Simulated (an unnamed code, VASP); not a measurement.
Two plane-wave programs on Hf7SnO15

```
Hf Sn O
1.0
     0.00000    5.06970    5.10173
     5.29432    0.00000    5.10173
     5.29432    5.06970    0.00000
Hf Sn O
7 1 15
Direct
  0.24723 0.01080 0.02491
  0.26678 0.47687 0.99331
  0.78012 0.97568 0.49139
  0.22818 0.02433 0.50617
  0.72341 0.51720 0.99042
  0.24917 0.49478 0.47026
  0.76510 0.02058 0.95342
  0.72240 0.52220 0.48590
  0.01936 0.33966 0.06790
  0.52893 0.85869 0.55133
  0.37747 0.42563 0.69956
  0.90291 0.96833 0.17079
  0.15109 0.36695 0.34177
  0.63193 0.86729 0.87610
  0.34974 0.65881 0.10141
  0.85284 0.14937 0.60443
  0.14518 0.85304 0.40406
  0.63248 0.36937 0.88883
  0.41919 0.07650 0.14509
  0.90256 0.59281 0.63943
  0.18315 0.15394 0.73440
  0.06882 0.78419 0.85506
  0.58739 0.29901 0.33662
```

Alike in both runs: task single point; functional PBE0; k mesh 1 × 1 × 1; occupations fermi-dirac, width 0.01 eV; no spin polarisation.

|  | VASP | unnamed code |
| --- | --- | --- |
| version | VASP 6.6.1 | unnamed code |
| potentials or method | VASP PAW PBE potentials, release 64 (Hf_pv, Sn_d, O) | plane-wave PAW DFT |
| plane-wave cutoff (eV) | 520 | 420 |
| valence electrons in the cell | 174 | 286 |

|  | VASP | unnamed code | unnamed code less VASP |
| --- | --- | --- | --- |
| gap on the k mesh at the Fermi level (eV) | 5.31 | 5.19 | -0.118 |
| rms of the force components (eV/Å) | 0.108 | 0.087 | -0.0212 |

The functional is the same, so the differences come from potentials, cutoffs and numerics. VASP's potentials hold 174 valence electrons a cell and the unnamed code's 286, so a difference there can come from the potentials and not from the codes. The unnamed code's warnings: gap may close across zone.

Spin-orbit coupling is off throughout.

Cost of the runs:

- unnamed code: 21 s of wall time on 8 threads of an Arm Neoverse N1, started by `dft run input.yaml --threads 8 --pin off --max-ram 18841MiB --backend cpu --events-out ev --progress --plain --runs-dir out`.

Each time is that of a single run on a shared host, so it is rough. A time includes anything else that the run computed. The unnamed code was a development build. These times show the scale of the cost.
